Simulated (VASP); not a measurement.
# Bi (R-3m) in VASP: a series of runs

The runs below take Bi through single point, with PBEsol.

Program: VASP 6.6.1. These are calculated values, not measurements. Logs are shortened: lines on timing, memory, paths and dates and some standing lists are left out, and cuts for length are marked.

**1. The cell of the first run**

It takes space group R-3m (No. 166, trigonal). Conventional cell: a = 4.614 Å, b = 4.614 Å, c = 12.040 Å, α = 90.00°, β = 90.00°, γ = 120.00°. Bi (site symmetry 3m) has 6 Bi at 3.12 to 3.58 Å within 4.1 Å.

**2. Single point, PBEsol (strain +0.015 along x and y, +0.015 along z)**

Input file INCAR:

```
SYSTEM = Bi
PREC = Accurate
ENCUT = 520
EDIFF = 1E-6
ISMEAR = 0
SIGMA = 0.15
LREAL = .FALSE.
LASPH = .TRUE.
NELM = 80
ALGO = Fast
ISIF = 2
LWAVE = .FALSE.
LCHARG = .FALSE.
GGA = PS
NBANDS = 22
```

Input file KPOINTS:

```
Automatic mesh
0
G
  12 12 12
  0 0 0
```

Input file POSCAR:

```
Bi
1.0
    2.3070946736      1.3320017308      4.0133100000
   -2.3070946736      1.3320017308      4.0133100000
    0.0000000000     -2.6640034616      4.0133100000
Bi
2
Direct
    0.2338900000      0.2338900000      0.2338900000
    0.7661100000      0.7661100000      0.7661100000
```

Potentials or basis: VASP PAW PBE potentials, release 64 (Bi_d).

Launch:

```sh
> cat potpaw_PBE.64/Bi_d/POTCAR > POTCAR
> mpirun -np 1 vasp_std > vasp.out
```

OUTCAR:

```text
SYSTEM = Bi
   PREC = Accurate
   ENCUT = 520
   EDIFF = 1E-6
   ISMEAR = 0
   LREAL = .FALSE.
   LASPH = .TRUE.
   NELM = 80
   ISIF = 2
   GGA = PS

 ion  position               nearest neighbor table
   1  0.234  0.234  0.234-   2 3.12   2 3.12   2 3.12   2 3.58   2 3.58   2 3.58
   2  0.766  0.766  0.766-   1 3.12   1 3.12   1 3.12   1 3.58   1 3.58   1 3.58

  LATTYP: Found a trigonal (rhomboedric) cell.
 ALAT       =     4.8170085738
 COS(alpha) =     0.5412184017

  Lattice vectors:

 A1 = (   2.3070946736,   1.3320017308,   4.0133100000)
 A2 = (  -2.3070946736,   1.3320017308,   4.0133100000)
 A3 = (   0.0000000000,  -2.6640034616,   4.0133100000)

Analysis of symmetry for initial positions (statically):
=====================================================================
 Subroutine PRICEL returns:
 Original cell was already a primitive cell.

 Routine SETGRP: Setting up the symmetry group for a
 trigonal (rhombohedral) supercell.

 Subroutine GETGRP returns: Found 12 space group operations
 (whereof 12 operations were pure point group operations)
 out of a pool of 12 trial point group operations.

The static configuration has the point symmetry D_3d.

Analysis of symmetry for dynamics (positions and initial velocities):
=====================================================================
 Subroutine PRICEL returns:
 Original cell was already a primitive cell.

 Routine SETGRP: Setting up the symmetry group for a
 trigonal (rhombohedral) supercell.

 Subroutine GETGRP returns: Found 12 space group operations
 (whereof 12 operations were pure point group operations)
 out of a pool of 12 trial point group operations.

The dynamic configuration has the point symmetry D_3d.

 Subroutine INISYM returns: Found 12 space group operations
 (whereof 12 operations are pure point group operations),
 and found     1 'primitive' translations

----------------------------------------------------------------------------------------

                                     Primitive cell

  volume of cell :      73.9987

  direct lattice vectors                    reciprocal lattice vectors
     2.307094674  1.332001731  4.013310000     0.216722792  0.125124963  0.083056961
    -2.307094674  1.332001731  4.013310000    -0.216722792  0.125124963  0.083056961
     0.000000000 -2.664003462  4.013310000     0.000000000 -0.250249925  0.083056961

  length of vectors
     4.817008574  4.817008574  4.817008574     0.263673062  0.263673062  0.263673062

  position of ions in fractional coordinates (direct lattice)
     0.233890000  0.233890000  0.233890000
     0.766110000  0.766110000  0.766110000

  ion indices of the primitive-cell ions
   primitive index   ion index
                 1           1
                 2           2

----------------------------------------------------------------------------------------

 KPOINTS: Automatic mesh

Automatic generation of k-mesh.
 Grid dimensions read from file:
 generate k-points for:   12   12   12

 Generating k-lattice:

  Cartesian coordinates                     Fractional coordinates (reciprocal lattice)
     0.018060233  0.010427080  0.006921413     0.083333333 -0.000000000  0.000000000
    -0.018060233  0.010427080  0.006921413    -0.000000000  0.083333333  0.000000000
     0.000000000 -0.020854160  0.006921413     0.000000000  0.000000000  0.083333333

  Length of vectors
     0.021972755  0.021972755  0.021972755

  Shift w.r.t. Gamma in fractional coordinates (k-lattice)
     0.000000000  0.000000000  0.000000000

 Subroutine IBZKPT returns following result:
 ===========================================

 Found    189 irreducible k-points:

 Following reciprocal coordinates:
            Coordinates               Weight
  0.000000  0.000000  0.000000      1.000000
  0.083333  0.000000 -0.000000      6.000000
  0.166667  0.000000 -0.000000      6.000000
  0.250000  0.000000 -0.000000      6.000000
  0.333333  0.000000 -0.000000      6.000000
  0.416667  0.000000 -0.000000      6.000000
[... 16 lines left out ...]
  0.500000  0.166667 -0.000000     12.000000
 -0.416667  0.166667  0.000000     12.000000
 [... further k-points ...]
   k-points           NKPTS =    189   k-points in BZ     NKDIM =    189   number of bands    NBANDS=     22
   number of dos      NEDOS =    301   number of ions     NIONS =      2
   total plane-waves  NPLWV =  46656
   dimension x,y,z NGX =    36 NGY =   36 NGZ =   36
   dimension x,y,z NGXF=    72 NGYF=   72 NGZF=   72
   ions per type =               2
   NGX,Y,Z   is equivalent  to a cutoff of  12.42, 12.42, 12.42 a.u.
   NGXF,Y,Z  is equivalent  to a cutoff of  24.85, 24.85, 24.85 a.u.
 SYSTEM =  Bi
   PREC   = accura    normal or accurate (medium, high low for compatibility)
   ISTART =      0    job   : 0-new  1-cont  2-samecut
   ICHARG =      2    charge: 1-file 2-atom 10-const
   ISPIN  =      1    spin polarized calculation?
   LNONCOLLINEAR =      F non collinear calculations
   LSORBIT =      F    spin-orbit coupling
   LASPH  =      T    aspherical Exc in radial PAW
   ENCUT  =  520.0 eV  38.22 Ry    6.18 a.u.   8.96  8.96  8.96*2*pi/ulx,y,z
   NELM   =     80;   NELMIN=  2; NELMDL= -5     # of ELM steps
   EDIFF  = 0.1E-05   stopping-criterion for ELM
   LREAL  =      F    real-space projection
   EDIFFG = 0.1E-04   stopping-criterion for IOM
   NSW    =      0    number of steps for IOM
   IBRION =     -1    ionic relax: 0-MD 1-quasi-New 2-CG
   NFREE  =      0    steps in history (QN), initial steepest desc. (CG)
   ISIF   =      2    stress and relaxation
   ISYM   =      2    0-nonsym 1-usesym 2-fastsym
   POTIM  = 0.5000    time-step for ionic-motion
   TEBEG  =    0.0;   TEEND  =   0.0 temperature during run
   PSTRESS=    0.0 pullay stress
   NELECT =      30.0000    total number of electrons
   NUPDOWN=      -1.0000    fix difference up-down
   EMIN   =  10.00;   EMAX   =-10.00  energy-range for DOS
   EFERMI =   0.00;   METHOD = LEGACY
   ISMEAR =     0;   SIGMA  =   0.15  broadening in eV -4-tet -1-fermi 0-gaus
   EFERMI_NEDOS =   21; number of points for ismear=-14 and -15
   IALGO  =     68    algorithm
   IMIX   =      4    mixing-type and parameters
     AMIX     =   0.40;   BMIX     =  1.00
     AMIX_MAG =   1.60;   BMIX_MAG =  1.00
  volume/ion in A,a.u.               =      37.00       249.68
  Fermi-wavevector in a.u.,A,eV,Ry     =   1.211641  2.289669 19.974349  1.468073
  Thomas-Fermi vector in A             =   2.347150
   LORBIT       =      0    0 simple, 1 ext, 2 COOP (PROOUT), +10 PAW based schemes
   GGA     = PS    functional components
   LHFCALC =     F    Hartree Fock is set to
   AEXX    =    0.0000 exact exchange contribution
   IVDW    =     0    specifies the selected vdW correction
   LEPSILON=     F    determine dielectric tensor
   LRPA    =     F    only Hartree local field effects (RPA)
 non-spin polarized calculation
 RMM-DIIS sequential band-by-band and
 Gauss-broadening in eV      SIGMA  =   0.15
  energy-cutoff  :      520.00
  volume of cell :       74.00
 maximum number of plane-waves:      2022
   NGX = 17   NGY = 17   NGZ = 17

 number of electron      29.9999996 magnetization

 Free energy of the ion-electron system (eV)
  ---------------------------------------------------
  ext. energy  EPLUGINS =         0.00000000
  ---------------------------------------------------
  free energy    TOTEN  =        -8.56685431 eV

  energy without entropy =       -8.56439216  energy(sigma->0) =       -8.56562324

 E-fermi :   5.5932     XC(G=0):  -9.4696

 val. band max:        5.5566466491   @ k =   0.4167   0.0833   0.0833
 cond. band min:       5.6327467946   @ k =   0.4167   0.0000  -0.0000
 fundamental gap:      0.0761001455
 Fermi energy:         5.5932171522

 k-point     1 :       0.0000    0.0000    0.0000
  band No.  band energies     occupation
      1     -17.1698      2.00000
      2     -17.1698      2.00000
      3     -17.0387      2.00000
      4     -17.0387      2.00000
      5     -17.0243      2.00000
      6     -16.8812      2.00000
[... 14 lines left out ...]
     21      11.3605      0.00000
     22      11.3764      0.00000

 k-point     2 :       0.0833    0.0000   -0.0000
  band No.  band energies     occupation
      1     -17.1655      2.00000
      2     -17.1642      2.00000
      3     -17.0367      2.00000
      4     -17.0353      2.00000
      5     -17.0215      2.00000
      6     -16.8839      2.00000
[... 14 lines left out ...]
     21      11.4183      0.00000
     22      11.9970      0.00000

 k-point     3 :       0.1667    0.0000   -0.0000
  band No.  band energies     occupation
      1     -17.1532      2.00000
      2     -17.1478      2.00000
      3     -17.0316      2.00000
      4     -17.0257      2.00000
      5     -17.0128      2.00000
      6     -16.8925      2.00000
[... 14 lines left out ...]
     21      11.6915      0.00000
     22      13.1855      0.00000

 k-point     4 :       0.2500    0.0000   -0.0000
  band No.  band energies     occupation
      1     -17.1347      2.00000
      2     -17.1217      2.00000
      3     -17.0246      2.00000
      4     -17.0107      2.00000
      5     -16.9982      2.00000
      6     -16.9079      2.00000
[... 14 lines left out ...]
     21      12.2398      0.00000
     22      14.5756      0.00000

 k-point     5 :       0.3333    0.0000   -0.0000
  band No.  band energies     occupation
      1     -17.1133      2.00000
      2     -17.0881      2.00000
      3     -17.0175      2.00000
      4     -16.9921      2.00000
      5     -16.9796      2.00000
      6     -16.9292      2.00000
[... 14 lines left out ...]
     21      13.0273      0.00000
     22      15.5060      0.00000

 k-point     6 :       0.4167    0.0000   -0.0000
  band No.  band energies     occupation
      1     -17.0949      2.00000
      2     -17.0511      2.00000
      3     -17.0118      2.00000
      4     -16.9723      2.00000
      5     -16.9714      2.00000
      6     -16.9422      2.00000
[... 14 lines left out ...]
     21      14.0006      0.00000
     22      14.7614      0.00000

 k-point     7 :       0.5000    0.0000   -0.0000
  band No.  band energies     occupation
      1     -17.0874      2.00000
      2     -17.0261      2.00000
      3     -17.0085      2.00000
      4     -16.9892      2.00000
      5     -16.9577      2.00000
      6     -16.9450      2.00000
[... 324 lines left out ...]
      6     -16.9081      2.00000
[... 14 lines left out ...]
     21      12.6939      0.00000
     22      13.0806      0.00000

 k-point    21 :       0.3333    0.1667    0.0000
  band No.  band energies     occupation
      1     -17.1466      2.00000
      2     -17.0795      2.00000
      3     -17.0268      2.00000
      4     -17.0042      2.00000
      5     -16.9799      2.00000
      6     -16.9251      2.00000
[... 14 lines left out ...]
     21      13.4801      0.00000
     22      14.1753      0.00000

 k-point    22 :       0.4167    0.1667    0.0000
  band No.  band energies     occupation
      1     -17.1273      2.00000
      2     -17.0553      2.00000
      3     -17.0123      2.00000
      4     -16.9996      2.00000
      5     -16.9618      2.00000
      6     -16.9445      2.00000
[... 14 lines left out ...]
     21      14.4680      0.00000
     22      14.6682      0.00000

 k-point    23 :       0.5000    0.1667   -0.0000
  band No.  band energies     occupation
      1     -17.1107      2.00000
      2     -17.0348      2.00000
      3     -17.0020      2.00000
      4     -16.9895      2.00000
      5     -16.9647      2.00000
      6     -16.9434      2.00000
[... 14 lines left out ...]
     21      14.4888      0.00000
     22      14.7259      0.00000

 k-point    24 :      -0.4167    0.1667    0.0000
  band No.  band energies     occupation
      1     -17.1081      2.00000
      2     -17.0144      2.00000
      3     -17.0035      2.00000
      4     -16.9911      2.00000
      5     -16.9624      2.00000
      6     -16.9501      2.00000
[... 14 lines left out ...]
     21      13.4900      0.00000
     22      15.4533      0.00000

 [... further k-points ...]

------------------------ aborting loop because EDIFF is reached ----------------------------------------

  FORCE on cell =-STRESS in cart. coord.  units (eV):
  Direction    XX          YY          ZZ          XY          YZ          ZX
  --------------------------------------------------------------------------------------
  -------------------------------------------------------------------------------------
  Total       -1.2389222     -1.2389222     -1.0212729      0.0000000     -0.0000000      0.0000000
  in kB      -26.8244280    -26.8244280    -22.1120093      0.0000000     -0.0000000      0.0000000
  external PRESSURE =     -25.2536218 kB  Pullay stress =       0.0000000 kB

 VOLUME and BASIS-vectors are now :
 -----------------------------------------------------------------------------
  energy-cutoff  :      520.00
  volume of cell :       74.00
      direct lattice vectors                 reciprocal lattice vectors
     2.307094674  1.332001731  4.013310000     0.216722792  0.125124963  0.083056961
    -2.307094674  1.332001731  4.013310000    -0.216722792  0.125124963  0.083056961
     0.000000000 -2.664003462  4.013310000     0.000000000 -0.250249925  0.083056961

 POSITION                                       TOTAL-FORCE (eV/Angst)
 -----------------------------------------------------------------------------------
      0.00000      0.00000      2.81602         0.000000      0.000000     -0.063186
      0.00000      0.00000      9.22391         0.000000     -0.000000      0.063186
 -----------------------------------------------------------------------------------
    total drift:                                0.000000     -0.000000      0.000000

  FREE ENERGIE OF THE ION-ELECTRON SYSTEM (eV)
  ---------------------------------------------------
  free  energy   TOTEN  =        -8.5668543133 eV

  energy  without entropy=       -8.5643921649  energy(sigma->0) =       -8.56562324
```

Run time: 2 min. Hardware: 1 thread of Intel Xeon 6975P-C (Granite Rapids), shared host; peak memory 0.37 GiB.

What came out:

```yaml
Free_energy: -8.5669 eV
Pressure: -2.5 GPa
Largest_force: 0.063 eV/Å
Band_gap_on_the_k_mesh: zero (bands 15 and 16 overlap by 0.20 eV)
```

Forces on the atoms (eV/Å):
```
Bi   0.000  0.000 -0.063
Bi   0.000  0.000  0.063
```

Stress tensor (GPa, compression positive):
```
-2.68  0.00  0.00
 0.00 -2.68  0.00
 0.00  0.00 -2.21
```

Caveat: the cell differs from its parent crystal (strain +0.015 along x and y, +0.015 along z); the PAW data sets were made with another functional, which shifts forces and pressure a little; spin-orbit coupling is left out, which moves the levels of the heavy elements.

**3. Single point, PBEsol (strain +0.030 along x and y, +0.000 along z)**

Input file INCAR:

```
  PREC = Accurate
  ENCUT = 520
  EDIFF = 1E-7
  ISMEAR = 0
  SIGMA = 0.15
  LREAL = False
  LASPH = True
  NELM = 60
  ALGO = Fast
  ISIF = 2
  LWAVE = False
  LCHARG = True
  GGA = PS
  LELF = True
  LVHAR = True
  NBANDS = 22
```

Input file KPOINTS:

```
regular mesh
0
Gamma
  12 12 12
```

Input file POSCAR:

```
Bi
1.0
    2.3411896687      1.3516864855      3.9540000000
   -2.3411896687      1.3516864855      3.9540000000
    0.0000000000     -2.7033729709      3.9540000000
Bi
2
Direct
    0.2338900000      0.2338900000      0.2338900000
    0.7661100000      0.7661100000      0.7661100000
```

Potentials or basis: VASP PAW PBE potentials, release 64 (Bi_d).

Launch:

```sh
> cat potpaw_PBE.64/Bi_d/POTCAR > POTCAR
> mpirun -np 1 vasp_std > vasp.out
```

Wall time 2.2 min (1 thread of Intel Xeon 6975P-C (Granite Rapids), shared host); peak memory 0.37 GiB.

It converged, with:

| Item | Value |
| --- | --- |
| Free energy | -8.5396 eV |
| Pressure | -3.2 GPa |
| Largest force | 0.065 eV/Å |
| Band gap on the k mesh | zero (bands 15 and 16 overlap by 0.15 eV) |

Forces on the atoms (eV/Å):
```
Bi   0.000  0.000 -0.065
Bi   0.000  0.000  0.065
```

Stress tensor (GPa, compression positive):
```
-3.64  0.00  0.00
 0.00 -3.64  0.00
 0.00  0.00 -2.30
```

Levels at points of the mesh, in eV from the Fermi level:
```csv
k point,band 11,band 12,band 13,band 14,band 15,band 16,band 17,band 18,band 19,band 20
"(0.00, 0.00, 0.00)",-12.65,-7.67,-1.17,-1.17,-1.13,2.43,2.89,2.89,5.67,5.67
"(0.50, 0.00, 0.00)",-10.92,-10.34,-1.07,-1.05,-0.25,-0.24,0.70,1.04,7.54,8.29
"(0.50, 0.50, 0.00)",-11.03,-9.42,-4.31,-2.73,-2.66,2.44,4.70,5.16,6.31,9.01
"(0.50, 0.50, 0.50)",-11.50,-9.73,-1.06,-0.60,-0.60,0.58,0.63,0.63,6.96,8.93
```

Caveat: the cell differs from its parent crystal (strain +0.030 along x and y, +0.000 along z); the cell stands under tension; the PAW data sets were made with another functional, which shifts forces and pressure a little; spin-orbit coupling is left out, which moves the levels of the heavy elements.

(Continued in part 2 of 3.)

The gap in the log of VASP goes by the Fermi energy; the results here count the filled bands.